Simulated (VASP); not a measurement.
Write the native input for VASP 6.6.1 that does the following.

| Item | Value |
| --- | --- |
| Task | relaxation of the atoms |
| Functional | revPBE |
| Dispersion | D3(BJ) |
| Potentials or basis | VASP PAW PBE potentials, release 64 (Ti_sv, N, Si, Mo_sv) |
| Cutoff | 520 eV |
| k mesh | 10 × 10 × 1 |
| Occupations | methfessel-paxton, width 0.1 eV |
| Spin | no spin polarisation |
| Dipole correction | yes |
| Atoms held fixed (from 0) | [0] |
| Further INCAR settings | ALGO = Normal; EDIFF = 1e-07; NELMDL = -8; IBRION = 2; EDIFFG = -0.08; NSW = 80 |

The structure of Ti3Si2MoN4 (an interface model) lies in POSCAR:

```
Ti3Si2MoN4
1.0
    2.8871987089      0.0000000000      0.0000000000
   -1.4435993545      2.5003874029      0.0000000000
    0.0000000000      0.0000000000     28.4367300252
Ti N Si Mo
3 4 2 1
Selective dynamics
Direct
    0.6666670000      0.3333330000      0.2461605112  F F F
    0.3333330000      0.6666670000      0.3259293528  T T T
    0.6666670000      0.3333330000      0.4056981944  T T T
    0.6666670000      0.3333330000      0.5076789776  T T T
    0.0000000000      1.0000000000      0.5868019990  T T T
    0.0000000000      1.0000000000      0.6747164673  T T T
    0.6666670000      0.3333330000      0.7538394888  T T T
    0.0000000000      1.0000000000      0.5252618712  T T T
    0.0000000000      1.0000000000      0.7362565951  T T T
    0.3333340000      0.6666660000      0.6307592332  T T T
```

The input as run:

INCAR

```
ALGO = Normal ; DIPOL = 0.5 0.5 0.539
EDIFF = 1E-7 ; EDIFFG = -0.08
ENCUT = 520 ; GGA = RE
GGA_COMPAT = False ; IBRION = 2
IDIPOL = 3 ; ISIF = 2
ISMEAR = 1 ; IVDW = 12
LASPH = True ; LCHARG = False
LDIPOL = True ; LREAL = False
LWAVE = False ; NELM = 120
NELMDL = -8 ; NELMIN = 4
NSW = 80 ; PREC = Accurate
SIGMA = 0.1
```

KPOINTS

```
k-points
0
Gamma
  10 10 1
```

Potentials or basis: VASP PAW PBE potentials, release 64 (Ti_sv, N, Si, Mo_sv).

Launch:

```console
$ cat potpaw_PBE.64/Ti_sv/POTCAR potpaw_PBE.64/N/POTCAR potpaw_PBE.64/Si/POTCAR potpaw_PBE.64/Mo_sv/POTCAR > POTCAR
$ mpirun -np 1 vasp_std > vasp.out
```

Results of the run:

```json
{
 "Energy gained by relaxing": "44.1 meV/atom",
 "Ionic steps": "55",
 "Band gap on the k mesh": "zero (bands 39 and 40 overlap by 1.10 eV)",
 "Dispersion energy per atom": "-0.712 eV"
}
```

Run time: 2 h on 1 thread of Intel(R) Xeon(R) 6975P-C (Granite Rapids), with other jobs on the host, peak memory 0.5 GiB.
